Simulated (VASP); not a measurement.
The system is GaO.

```
Ga O
1.0
     2.88109    0.00000    0.00000
    -1.44054    2.49510    0.00000
     0.00000    0.00000    7.65260
Ga O
2 2
Direct
  0.33333 0.66667 0.25000
  0.66667 0.33333 0.75000
  0.33333 0.66667 0.75000
  0.66667 0.33333 0.25000
```

The cell was generated, and may not be a known phase.

```yaml
Program: VASP 6.6.1
Task: relaxation of cell and atoms
Functional: PBE
Potentials_or_basis: VASP PAW PBE potentials, release 64 (Ga_d, O_h)
Cutoff: 1340 eV
k_mesh: 6 × 6 × 2
Occupations: gaussian, width 0.1 eV
Spin: no spin polarisation
```

At the start: pressure 72.3 GPa; volume 13.75 Å³/atom.

Question: How do energy, volume and symmetry change on relaxing?

Answer: Over 12 steps the energy falls by 1328.5 meV/atom and the volume is 16.90 Å³/atom (+22.9 %); space group P6_3/mmc (No. 194, to 0.1 Å) before and after.

Step by step:
```csv
step,energy change (eV),largest force (eV/Å),pressure (GPa),volume (Å³)
1,0.0000,0.0000,72.28,55.01
2,-1.9477,0.0000,-14.24,115.86
3,-5.2706,0.0000,-1.97,80.02
4,-5.2820,0.0000,-1.04,79.08
5,-5.2850,0.0000,-0.16,78.26
6,-5.2859,0.0000,-0.16,78.03
7,-5.2884,0.0000,-0.14,77.33
8,-5.2933,0.0000,-0.15,75.93
9,-5.3026,0.0000,-0.13,73.14
10,-5.3135,0.0000,0.41,67.52
11,-5.3093,0.0000,-1.11,67.85
12,-5.3139,0.0000,0.06,67.60
```

Final structure:
```
Ga O
1.0
     3.44332    0.00000    0.00000
    -1.72166    2.98201    0.00000
     0.00000    0.00000    6.58349
Ga O
2 2
Direct
  0.33333 0.66667 0.25000
  0.66667 0.33333 0.75000
  0.33333 0.66667 0.75000
  0.66667 0.33333 0.25000
```

Caveat: the k points lie up to 0.48 Å⁻¹ apart in the final cell, too coarse for converged energies and pressures of a metal; the volume moved by over 15 % at a fixed basis, so the end points are rough.

Run time: the PBE cell relaxation behind this (4 atoms in its input) took 12 min on one MPI rank of AMD EPYC 7R13 (Zen 3). The command was `mpirun -np 1 vasp_std > vasp.out`. The host was shared with other jobs.
